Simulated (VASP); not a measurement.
Co:

```
CELL_PARAMETERS angstrom
0.00000 2.46343 2.46343
2.46343 0.00000 2.46343
2.46343 2.46343 0.00000
ATOMIC_POSITIONS crystal
Co 0.12500 0.12500 0.12500
Co 0.87500 0.87500 0.87500
```

```yaml
Program: VASP 6.6.1
Task: relaxation of cell and atoms
Functional: LDA
Potentials_or_basis: VASP PAW LDA potentials, release 64 (Co)
Cutoff: 600 eV
k_mesh: 11 × 11 × 11
Occupations: fermi-dirac, width 0.1 eV
Spin: no spin polarisation
```

At the start: pressure -12.2 GPa; volume 14.95 Å³/atom.

Task: Where does the relaxation end?

Result: Over 3 steps the energy falls by 55.3 meV/atom and the volume is 13.63 Å³/atom (-8.9 %); space group Fd-3m (No. 227, to 0.05 Å).

The path:
```
step  energy change (eV)  largest force (eV/Å)  pressure (GPa)  volume (Å³)
   1              0.0000                0.0000          -12.15        29.90
   2             -0.0283                0.0000           14.40        25.26
   3             -0.1106                0.0000           -0.08        27.25
```

Final structure:
```cif
data_structure
_symmetry_space_group_name_H-M 'P 1'
_symmetry_Int_Tables_number 1
_cell_length_a 3.3778
_cell_length_b 3.3778
_cell_length_c 3.3778
_cell_angle_alpha 60.000
_cell_angle_beta 60.000
_cell_angle_gamma 60.000
_cell_volume 27.25
loop_
_atom_site_label
_atom_site_type_symbol
_atom_site_fract_x
_atom_site_fract_y
_atom_site_fract_z
_atom_site_occupancy
Co1 Co 0.12500 0.12500 0.12500 1
Co2 Co 0.87500 0.87500 0.87500 1
```

Caveat: the run has no spin polarisation.

The LDA cell relaxation behind this (2 atoms in its input) took 53 s of wall time on one MPI rank of AMD EPYC 7R43 (Zen 3). The command was `mpirun -np 1 vasp_std > vasp.out`. The host was shared with other jobs, which can slow a run.
